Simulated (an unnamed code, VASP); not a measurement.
One calculation of YHf2Ge3, two programs

Contents of INCAR:

```
SYSTEM = YHf2Ge3
ALGO = Normal
EDIFF = 1E-6
EDIFFG = -0.04
ENCUT = 600
GGA = PE
IBRION = 2
ISIF = 3
ISMEAR = 0
LASPH = .TRUE.
LCHARG = .FALSE.
LREAL = .FALSE.
LWAVE = .FALSE.
NELM = 80
NSW = 90
PREC = Accurate
SIGMA = 0.1
```

KPOINTS

```
k-points
0
G
  6 6 4
  0 0 0
```

File POSCAR:

```
YHf2Ge3
1.0
    5.7222989230      0.0000000000      0.0000000000
   -2.8611494615      4.9556562354      0.0000000000
    0.0000000000      0.0000000000      4.4939869274
Y Hf Ge
1 2 3
Direct
    0.0000000000      0.0000000000      0.0000000000
    0.3333333333      0.6666666667      0.0000000000
    0.6666666667      0.3333333333      0.0000000000
    0.5000000000      0.0000000000      0.5000000000
    0.5000000000      0.5000000000      0.5000000000
    0.0000000000      0.5000000000      0.5000000000
```

Input for the unnamed code:

```yaml
crystal:
  lattice:
    - [5.722298923, 0.0, 0.0]
    - [-2.8611494615, 4.9556562354, 0.0]
    - [0.0, 0.0, 4.4939869274]
  atoms:
    - { symbol: "Y", position: [0.0, 0.0, 0.0] }
    - { symbol: Hf, position: [0.3333333333, 0.6666666667, 0.0] }
    - { symbol: Hf, position: [0.6666666667, 0.3333333333, 0.0] }
    - { symbol: Ge, position: [0.5, 0.0, 0.5] }
    - { symbol: Ge, position: [0.5, 0.5, 0.5] }
    - { symbol: Ge, position: [0.0, 0.5, 0.5] }
basis:
  ecutwfc: 420
kpoints:
  mp_grid: { grid: [6, 6, 4] }
hamiltonian:
  xc: pbe
scf:
  occupations: { method: gaussian, width: 0.1 }
  lower_state_search: "off"
output:
  forces: true
  stress: true
  eigenvalues: true
relax:
  adjacent_minimum: "off"
  f_tol: 0.04
  max_steps: 70
  cell: { stress_tol: 0.4 }
```

Change from the starting cell: species swapped into the TbB2Ru3 type (P6/mmm, No. 191).

Alike in both runs: task relaxation of cell and atoms; functional PBE; k mesh 6 × 6 × 4; occupations gaussian, width 0.1 eV; no spin polarisation.

|  | VASP | unnamed code |
| --- | --- | --- |
| version | VASP 6.6.1 | unnamed code |
| potentials or method | VASP PAW PBE potentials, release 64 (Y_sv, Hf_pv, Ge_d) | scalar-relativistic, plane waves, PAW |
| plane-wave cutoff (eV) | 600 | 420 |
| valence electrons in the cell | 73 | 105 |

|  | VASP | unnamed code | unnamed code less VASP |
| --- | --- | --- | --- |
| gap on the k mesh at the Fermi level, each at its own relaxed structure (eV) | none | none | - |
| relaxed volume (Å³/atom) | 21.48 | 21.42 | -0.051 |
| relaxed length of the cell vector where the two differ most in proportion (Å) | 5.843 | 5.836 | -0.0070 |

A gap of «none» marks a metal or a gap that the smearing closes. VASP's potentials hold 73 valence electrons a cell and the unnamed code's 105, so a difference there can come from the potentials and not from the codes.

Spin-orbit coupling is off throughout.

How long it took:

|  | unnamed code | VASP |
| --- | --- | --- |
| wall time | 22 s | not given |
| run on | 1 thread | 1 core |
| processor | Intel Xeon 6975P-C (Granite Rapids) | Intel Xeon 8259CL |
| launch command | `dft run input.yaml --threads 1 --pin off --max-ram 2560MiB --backend cpu --events-out ev --progress --plain --runs-dir out` | `mpirun -np 1 vasp_std > vasp.out` |

Each time is that of a single run on a shared host, so it is rough. The unnamed code's time covers its whole relaxation, of 4 steps. The unnamed code was a development build.
